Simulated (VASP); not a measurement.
# Co2C (Fm-3m) in VASP: single point with LDA

Aim: the single point of Co2C with LDA.

Everything below comes from runs of VASP 6.6.1. Logs are shortened: lines on timing, memory, paths and dates and some standing lists are left out, and cuts for length are marked.

### 1 The cell of the first run

It takes space group Fm-3m (No. 225, cubic). The conventional cell has a = 4.767 Å, b = 4.767 Å, c = 4.767 Å, α = 90.00°, β = 90.00°, γ = 90.00°. Within 2.7 Å of C (site symmetry m-3m) lie 8 Co at 2.06 Å. Co (site symmetry -43m) has 4 C at 2.06 Å and 6 Co at 2.38 Å within 2.7 Å.

### 2 Single point, LDA

The input, INCAR:

```
SYSTEM = Co2C
PREC = Accurate ; ENCUT = 600
EDIFF = 1E-6 ; ISMEAR = -1
SIGMA = 0.1 ; LREAL = .FALSE.
LASPH = .TRUE. ; NELM = 120
ALGO = Normal ; ISIF = 2
LWAVE = .FALSE. ; LCHARG = .TRUE.
GGA = CA ; LELF = .TRUE.
LVHAR = .TRUE. ; NBANDS = 18
GGA_COMPAT = .FALSE.
```

The input, KPOINTS:

```
Automatic mesh
0
G
  6 6 6
  0 0 0
```

The input, POSCAR:

```
Co2C
1.0
    0.0000000000      2.3833780000      2.3833780000
    2.3833780000      0.0000000000      2.3833780000
    2.3833780000      2.3833780000      0.0000000000
C Co
1 2
Direct
    0.0000000000      0.0000000000      0.0000000000
    0.2500000000      0.2500000000      0.2500000000
    0.7500000000      0.7500000000      0.7500000000
```

Potentials or basis: VASP PAW LDA potentials, release 64 (C, Co).

Launch:

```sh
$ cat potpaw_LDA.64/C/POTCAR potpaw_LDA.64/Co/POTCAR > POTCAR
$ mpirun -np 1 vasp_std > vasp.out
```

OUTCAR:

```text
SYSTEM = Co2C
   PREC = Accurate
   ENCUT = 600
   EDIFF = 1E-6
   ISMEAR = -1
   LREAL = .FALSE.
   LASPH = .TRUE.
   NELM = 120
   ISIF = 2
   GGA = CA

 ion  position               nearest neighbor table
   1  0.000  0.000  0.000-   3 2.06   3 2.06   3 2.06   2 2.06   2 2.06   2 2.06   3 2.06   2 2.06

   2  0.250  0.250  0.250-   1 2.06   1 2.06   1 2.06   1 2.06   3 2.38   3 2.38   3 2.38   3 2.38
                             3 2.38   3 2.38
   3  0.750  0.750  0.750-   1 2.06   1 2.06   1 2.06   1 2.06   2 2.38   2 2.38   2 2.38   2 2.38
                             2 2.38   2 2.38

  LATTYP: Found a face centered cubic cell.
 ALAT       =     4.7667560000

  Lattice vectors:

 A1 = (   0.0000000000,   2.3833780000,   2.3833780000)
 A2 = (   2.3833780000,   0.0000000000,   2.3833780000)
 A3 = (   2.3833780000,   2.3833780000,   0.0000000000)

Analysis of symmetry for initial positions (statically):
=====================================================================
 Subroutine PRICEL returns:
 Original cell was already a primitive cell.

 Routine SETGRP: Setting up the symmetry group for a
 face centered cubic supercell.

 Subroutine GETGRP returns: Found 48 space group operations
 (whereof 48 operations were pure point group operations)
 out of a pool of 48 trial point group operations.

The static configuration has the point symmetry O_h .

Analysis of symmetry for dynamics (positions and initial velocities):
=====================================================================
 Subroutine PRICEL returns:
 Original cell was already a primitive cell.

 Routine SETGRP: Setting up the symmetry group for a
 face centered cubic supercell.

 Subroutine GETGRP returns: Found 48 space group operations
 (whereof 48 operations were pure point group operations)
 out of a pool of 48 trial point group operations.

The dynamic configuration has the point symmetry O_h .

 Subroutine INISYM returns: Found 48 space group operations
 (whereof 48 operations are pure point group operations),
 and found     1 'primitive' translations

----------------------------------------------------------------------------------------

                                     Primitive cell

  volume of cell :      27.0775

  direct lattice vectors                    reciprocal lattice vectors
     0.000000000  2.383378000  2.383378000    -0.209786278  0.209786278  0.209786278
     2.383378000  0.000000000  2.383378000     0.209786278 -0.209786278  0.209786278
     2.383378000  2.383378000  0.000000000     0.209786278  0.209786278 -0.209786278

  length of vectors
     3.370605492  3.370605492  3.370605492     0.363360492  0.363360492  0.363360492

  position of ions in fractional coordinates (direct lattice)
     0.000000000  0.000000000  0.000000000
     0.250000000  0.250000000  0.250000000
     0.750000000  0.750000000  0.750000000

  ion indices of the primitive-cell ions
   primitive index   ion index
                 1           1
                 2           2
                 3           3

----------------------------------------------------------------------------------------

 KPOINTS: Automatic mesh

Automatic generation of k-mesh.
 Grid dimensions read from file:
 generate k-points for:    6    6    6

 Generating k-lattice:

  Cartesian coordinates                     Fractional coordinates (reciprocal lattice)
    -0.034964380  0.034964380  0.034964380     0.166666667  0.000000000  0.000000000
     0.034964380 -0.034964380  0.034964380     0.000000000  0.166666667  0.000000000
     0.034964380  0.034964380 -0.034964380     0.000000000  0.000000000  0.166666667

  Length of vectors
     0.060560082  0.060560082  0.060560082

  Shift w.r.t. Gamma in fractional coordinates (k-lattice)
     0.000000000  0.000000000  0.000000000

 Subroutine IBZKPT returns following result:
 ===========================================

 Found     16 irreducible k-points:

 Following reciprocal coordinates:
            Coordinates               Weight
  0.000000  0.000000  0.000000      1.000000
  0.166667  0.000000  0.000000      8.000000
  0.333333  0.000000  0.000000      8.000000
  0.500000  0.000000  0.000000      4.000000
  0.166667  0.166667  0.000000      6.000000
  0.333333  0.166667  0.000000     24.000000
[... 8 lines left out ...]
 -0.333333  0.333333  0.166667     24.000000
 -0.333333  0.500000  0.166667     12.000000
   k-points           NKPTS =     16   k-points in BZ     NKDIM =     16   number of bands    NBANDS=     18
   number of dos      NEDOS =    301   number of ions     NIONS =      3
   total plane-waves  NPLWV =  21952
   dimension x,y,z NGX =    28 NGY =   28 NGZ =   28
   dimension x,y,z NGXF=    56 NGYF=   56 NGZF=   56
   ions per type =               1   2
   NGX,Y,Z   is equivalent  to a cutoff of  13.81, 13.81, 13.81 a.u.
   NGXF,Y,Z  is equivalent  to a cutoff of  27.62, 27.62, 27.62 a.u.
 SYSTEM =  Co2C
   PREC   = accura    normal or accurate (medium, high low for compatibility)
   ISTART =      0    job   : 0-new  1-cont  2-samecut
   ICHARG =      2    charge: 1-file 2-atom 10-const
   ISPIN  =      1    spin polarized calculation?
   LNONCOLLINEAR =      F non collinear calculations
   LSORBIT =      F    spin-orbit coupling
   LASPH  =      T    aspherical Exc in radial PAW
   ENCUT  =  600.0 eV  44.10 Ry    6.64 a.u.   6.73  6.73  6.73*2*pi/ulx,y,z
   NELM   =    120;   NELMIN=  2; NELMDL= -5     # of ELM steps
   EDIFF  = 0.1E-05   stopping-criterion for ELM
   LREAL  =      F    real-space projection
   EDIFFG = 0.1E-04   stopping-criterion for IOM
   NSW    =      0    number of steps for IOM
   IBRION =     -1    ionic relax: 0-MD 1-quasi-New 2-CG
   NFREE  =      0    steps in history (QN), initial steepest desc. (CG)
   ISIF   =      2    stress and relaxation
   ISYM   =      2    0-nonsym 1-usesym 2-fastsym
   POTIM  = 0.5000    time-step for ionic-motion
   TEBEG  =    0.0;   TEEND  =   0.0 temperature during run
   PSTRESS=    0.0 pullay stress
   NELECT =      22.0000    total number of electrons
   NUPDOWN=      -1.0000    fix difference up-down
   EMIN   =  10.00;   EMAX   =-10.00  energy-range for DOS
   EFERMI =   0.00;   METHOD = LEGACY
   ISMEAR =    -1;   SIGMA  =   0.10  broadening in eV -4-tet -1-fermi 0-gaus
   EFERMI_NEDOS =   21; number of points for ismear=-14 and -15
   IALGO  =     38    algorithm
   IMIX   =      4    mixing-type and parameters
     AMIX     =   0.40;   BMIX     =  1.00
     AMIX_MAG =   1.60;   BMIX_MAG =  1.00
  volume/ion in A,a.u.               =       9.03        60.91
  Fermi-wavevector in a.u.,A,eV,Ry     =   1.527611  2.886766 31.750496  2.333596
  Thomas-Fermi vector in A             =   2.635483
   LORBIT       =      0    0 simple, 1 ext, 2 COOP (PROOUT), +10 PAW based schemes
   GGA     = CA    functional components
   LHFCALC =     F    Hartree Fock is set to
   AEXX    =    0.0000 exact exchange contribution
   IVDW    =     0    specifies the selected vdW correction
   LEPSILON=     F    determine dielectric tensor
   LRPA    =     F    only Hartree local field effects (RPA)
 non-spin polarized calculation
  energy-cutoff  :      600.00
  volume of cell :       27.08
 maximum number of plane-waves:       934
   NGX = 13   NGY = 13   NGZ = 13

 number of electron      22.0000006 magnetization

 Free energy of the ion-electron system (eV)
  ---------------------------------------------------
  ext. energy  EPLUGINS =         0.00000000
  ---------------------------------------------------
  free energy    TOTEN  =       -25.92828861 eV

  energy without entropy =      -25.81386782  energy(sigma->0) =      -25.87107821

 E-fermi :  10.0999     XC(G=0): -13.7076

 val. band max:       10.0784288674   @ k =   0.0000   0.0000   0.0000
 cond. band min:      10.1281636862   @ k =  -0.1667   0.1667   0.0000
 fundamental gap:      0.0497348188
 Fermi energy:        10.0998963746

 k-point     1 :       0.0000    0.0000    0.0000
  band No.  band energies     occupation
      1      -3.6044      2.00000
      2       4.4592      2.00000
      3       4.4592      2.00000
      4       4.4592      2.00000
      5       6.4415      2.00000
      6       6.4415      2.00000
[... 10 lines left out ...]
     17      19.5034      0.00000
     18      19.5034      0.00000

 k-point     2 :       0.1667    0.0000    0.0000
  band No.  band energies     occupation
      1      -3.2106      2.00000
      2       4.1763      2.00000
      3       4.6559      2.00000
      4       4.6559      2.00000
      5       6.6520      2.00000
      6       6.6520      2.00000
[... 10 lines left out ...]
     17      20.3247      0.00000
     18      20.3247      0.00000

 k-point     3 :       0.3333    0.0000    0.0000
  band No.  band energies     occupation
      1      -2.2649      2.00000
      2       3.6166      2.00000
      3       5.1093      2.00000
      4       5.1093      2.00000
      5       7.2744      2.00000
      6       7.2744      2.00000
[... 10 lines left out ...]
     17      21.0278      0.00000
     18      21.0278      0.00000

 k-point     4 :       0.5000    0.0000    0.0000
  band No.  band energies     occupation
      1      -1.6611      2.00000
      2       3.2820      2.00000
      3       5.3868      2.00000
      4       5.3868      2.00000
      5       7.9555      2.00000
      6       7.9555      2.00000
[... 207 lines left out ...]
      4       5.6373      2.00000
      5       6.9673      2.00000
      6       7.3873      2.00000
[... 10 lines left out ...]
     17      20.3673      0.00000
     18      22.6907      0.00000

 k-point    15 :      -0.3333    0.3333    0.1667
  band No.  band energies     occupation
      1      -1.2474      2.00000
      2       4.0430      2.00000
      3       4.6087      2.00000
      4       5.9260      2.00000
      5       6.8494      2.00000
      6       7.6774      2.00000
[... 10 lines left out ...]
     17      21.2805      0.00000
     18      22.1625      0.00000

 k-point    16 :      -0.3333    0.5000    0.1667
  band No.  band energies     occupation
      1      -1.0919      2.00000
      2       3.6203      2.00000
      3       5.1709      2.00000
      4       6.3086      2.00000
      5       6.5783      2.00000
      6       7.3260      2.00000
[... 10 lines left out ...]
     17      21.5738      0.00000
     18      21.6793      0.00000

------------------------ aborting loop because EDIFF is reached ----------------------------------------

  FORCE on cell =-STRESS in cart. coord.  units (eV):
  Direction    XX          YY          ZZ          XY          YZ          ZX
  --------------------------------------------------------------------------------------
  -------------------------------------------------------------------------------------
  Total       -3.8024100     -3.8024100     -3.8024100     -0.0000000      0.0000000      0.0000000
  in kB     -224.9887258   -224.9887258   -224.9887258     -0.0000000      0.0000000      0.0000000
  external PRESSURE =    -224.9887258 kB  Pullay stress =       0.0000000 kB

 VOLUME and BASIS-vectors are now :
 -----------------------------------------------------------------------------
  energy-cutoff  :      600.00
  volume of cell :       27.08
      direct lattice vectors                 reciprocal lattice vectors
     0.000000000  2.383378000  2.383378000    -0.209786278  0.209786278  0.209786278
     2.383378000  0.000000000  2.383378000     0.209786278 -0.209786278  0.209786278
     2.383378000  2.383378000  0.000000000     0.209786278  0.209786278 -0.209786278

 POSITION                                       TOTAL-FORCE (eV/Angst)
 -----------------------------------------------------------------------------------
      0.00000      0.00000      0.00000        -0.000000     -0.000000     -0.000000
      1.19169      1.19169      1.19169         0.000000      0.000000      0.000000
      3.57507      3.57507      3.57507        -0.000000     -0.000000     -0.000000
 -----------------------------------------------------------------------------------
    total drift:                                0.000000      0.000000      0.000000

  FREE ENERGIE OF THE ION-ELECTRON SYSTEM (eV)
  ---------------------------------------------------
  free  energy   TOTEN  =       -25.9282886088 eV

  energy  without entropy=      -25.8138678196  energy(sigma->0) =      -25.87107821
```

It took 18 s on 1 thread of Intel Xeon 8259CL, shared host; peak memory 0.14 GiB.

What came out:

```
Free energy            : -25.9283 eV
Pressure               : -22.5 GPa
Band gap on the k mesh : zero (bands 11 and 12 overlap by 1.32 eV)
```

Caveat: the k points lie up to 0.38 Å⁻¹ apart, too coarse for converged energies and pressures of a metal; the run has no spin polarisation. Spin polarisation is off, so any magnetic state and its effect on volume and gap are missing.

The gap in the log of VASP goes by the Fermi energy; the results here count the filled bands.